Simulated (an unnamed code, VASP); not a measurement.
FePt: VASP beside the unnamed code

The input INCAR:

```
SYSTEM = FePt
PREC = Accurate
ENCUT = 600
EDIFF = 1E-6
ISMEAR = 0
SIGMA = 0.1
LREAL = .False.
LASPH = .True.
NELM = 150
ALGO = Fast
ISIF = 3
LWAVE = .False.
LCHARG = .False.
ISPIN = 2
MAGMOM = 4 4 0 0
LORBIT = 11
LMAXMIX = 4
GGA = PE
IBRION = 2
NSW = 90
EDIFFG = -0.04
```

The input KPOINTS:

```
Automatic mesh
0
Gamma
  6 6 4
  0 0 0
```

POSCAR

```
FePt
1.0
    3.6749996300      0.0000000000      0.0000000000
   -1.8374998100      3.1826430400      0.0000000000
    0.0000000000      0.0000000000      4.8530916600
Fe Pt
2 2
Direct
    0.0000000000      0.0000000000      0.2500000000
    0.0000000000      0.0000000000      0.7500000000
    0.3333333300      0.6666666700      0.7500000000
    0.6666666700      0.3333333300      0.2500000000
```

Input for the unnamed code:

```yaml
crystal:
  lattice:
    - [3.67499963, 0.0, 0.0]
    - [-1.83749981, 3.18264304, 0.0]
    - [0.0, 0.0, 4.85309166]
  atoms:
    - { symbol: Fe, position: [0.0, 0.0, 0.25], spin: 4.0 }
    - { symbol: Fe, position: [0.0, 0.0, 0.75], spin: 4.0 }
    - { symbol: Pt, position: [0.33333333, 0.66666667, 0.75] }
    - { symbol: Pt, position: [0.66666667, 0.33333333, 0.25] }
basis:
  ecutwfc: 420
kpoints:
  mp_grid: { grid: [6, 6, 4] }
hamiltonian:
  xc: pbe
scf:
  occupations: { method: gaussian, width: 0.1 }
  lower_state_search: "off"
output:
  forces: true
  stress: true
  eigenvalues: true
  populations: true
magnetization:
  spin_polarized: true
relax:
  adjacent_minimum: "off"
  f_tol: 0.04
  max_steps: 70
  cell: { stress_tol: 0.4 }
```

Alike in both runs: task relaxation of cell and atoms; functional PBE; k mesh 6 × 6 × 4; occupations gaussian, width 0.1 eV; collinear spin.

```csv
,VASP,unnamed code
version,VASP 6.6.1,unnamed code
potentials or method,"VASP PAW PBE potentials, release 64 (Fe, Pt), cutoff 600 eV","scalar-relativistic, plane waves, PAW"
valence electrons in the cell,36,68
```

|  | VASP | unnamed code | unnamed code less VASP |
| --- | --- | --- | --- |
| gap on the k mesh at the Fermi level, each at its own relaxed structure (eV) | none | none | - |
| net moment per atom (μB) | 1.66 | 1.65 | -0.004 |
| size of the moment on the site where the two differ most (μB) | 2.81 | 2.73 | -0.081 |
| relaxed volume (Å³/atom) | 16.91 | 16.94 | +0.022 |
| relaxed cell length with the largest relative difference (Å) | 4.487 | 4.494 | +0.0062 |

Site moments also hang on the region over which each program counts them. A gap of «none» marks a metal or a gap that the smearing closes. VASP's potentials hold 36 valence electrons a cell and the unnamed code's 68, so a difference there can come from the potentials and not from the codes.

Neither program's run includes spin-orbit coupling. Noted on VASP's run: the volume moved by over 15 %.

Run times:

- unnamed code: 69 s of wall time on 1 thread of an Arm Neoverse V2, started by `dft run input.yaml --threads 1 --pin off --max-ram 2560MiB --backend cpu --events-out ev --progress --plain --runs-dir out`.

Each run was timed once on a shared host, so it is rough. The unnamed code's time covers its whole relaxation, of 10 steps. The unnamed code was a development build. These times show the scale of the cost.
